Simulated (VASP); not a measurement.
## Be2Se: single point with LDA

Crystal: Be2Se.

```
Be Se
1.0
     4.24716    0.00000    0.00000
    -2.12358    3.67815    0.00000
     0.00000    0.00000    2.58127
Be Se
2 1
Cartesian
  0.0000 2.4521 1.2906
  2.1236 1.2260 1.2906
  0.0000 0.0000 1.2906
```

```json
{
 "Program": "VASP 6.6.1",
 "Task": "single point",
 "Functional": "LDA",
 "Potentials or basis": "VASP PAW LDA potentials, release 64 (Be, Se)",
 "Cutoff": "600 eV",
 "k mesh": "12 × 12 × 16",
 "Occupations": "tetrahedron",
 "Spin": "no spin polarisation"
}
```

The pressure is -4.0 GPa and the band gap on the k mesh is zero (bands 5 and 6 overlap by 4.85 eV).

Stress tensor (GPa, compression positive):
```
-3.86  0.00  0.00
 0.00 -3.86  0.00
 0.00  0.00 -4.39
```

Levels at points of the mesh, in eV from the Fermi level:
```csv
k point,band 2,band 3,band 4,band 5,band 6,band 7,band 8,band 9
"(0.00, 0.00, 0.00)",-5.44,-5.44,-3.99,-1.56,-1.56,2.27,3.27,9.58
"(0.50, 0.00, 0.00)",-8.86,-6.71,-3.19,3.29,3.85,4.15,4.26,5.25
"(0.00, 0.00, 0.50)",-8.07,-2.93,-2.93,-0.35,1.22,1.27,1.27,3.08
"(0.50, 0.00, 0.50)",-7.27,-5.40,-4.09,-2.34,0.63,1.31,4.22,6.68
```

Wall time 78 s on 1 thread of Intel Xeon 8481C, on a shared host, peak memory 0.24 GiB.

Caveat: the cell stands under tension; tetrahedron occupations give inexact forces and stress in metals.
